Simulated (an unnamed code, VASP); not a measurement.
# Ti2C5 in VASP and in the unnamed code

```
Ti C
1.0
     2.69782    0.00000    0.00000
    -1.34891    2.33638    0.00000
     0.00000    0.00000   10.63102
Ti C
2 5
Direct
  0.33333 0.66667 0.12241
  0.66667 0.33333 0.87759
  0.00000 0.00000 0.30366
  0.66667 0.33333 0.30001
  0.00000 0.00000 0.69634
  0.33333 0.66667 0.69999
  0.00000 0.00000 0.00000
```

Alike in both runs: functional PBE; k mesh 12 × 12 × 4; occupations gaussian, width 0.1 eV; no spin polarisation.

The unnamed code relaxed the structure, and its values are those at the end. VASP's run is a single point on that final structure, the one shown.

```csv
,VASP,unnamed code
version,VASP 6.6.1,unnamed code
potentials or method,"VASP PAW PBE potentials, release 64 (Ti_sv, C)","scalar-relativistic, plane waves, PAW"
plane-wave cutoff (eV),600,420
valence electrons in the cell,44,44
```

|  | VASP | unnamed code | unnamed code less VASP |
| --- | --- | --- | --- |
| gap on the k mesh at the Fermi level (eV) | none | none | - |
| pressure (GPa) | -0.1 | 0.0 | +0.05 |

A gap of «none» marks a metal or a gap that the smearing closes. The functional is the same, so the differences come from potentials, cutoffs and numerics.

How long it took:

|  | VASP | unnamed code |
| --- | --- | --- |
| wall time | not given | 85 s |
| run on | 1 core | 1 thread |
| processor | Intel Xeon Platinum 8259CL (Skylake/Cascade Lake) | Intel Xeon Platinum 8259CL (Skylake/Cascade Lake) |
| launch command | `mpirun -np 1 vasp_std > vasp.out` | `dft run input.yaml --threads 1 --pin off --max-ram 2560MiB --backend cpu --events-out ev --progress --plain --runs-dir out` |

Each time is that of a single run on a shared host, so it is rough. The unnamed code's time covers its whole relaxation, of 8 steps. The unnamed code was a development build.
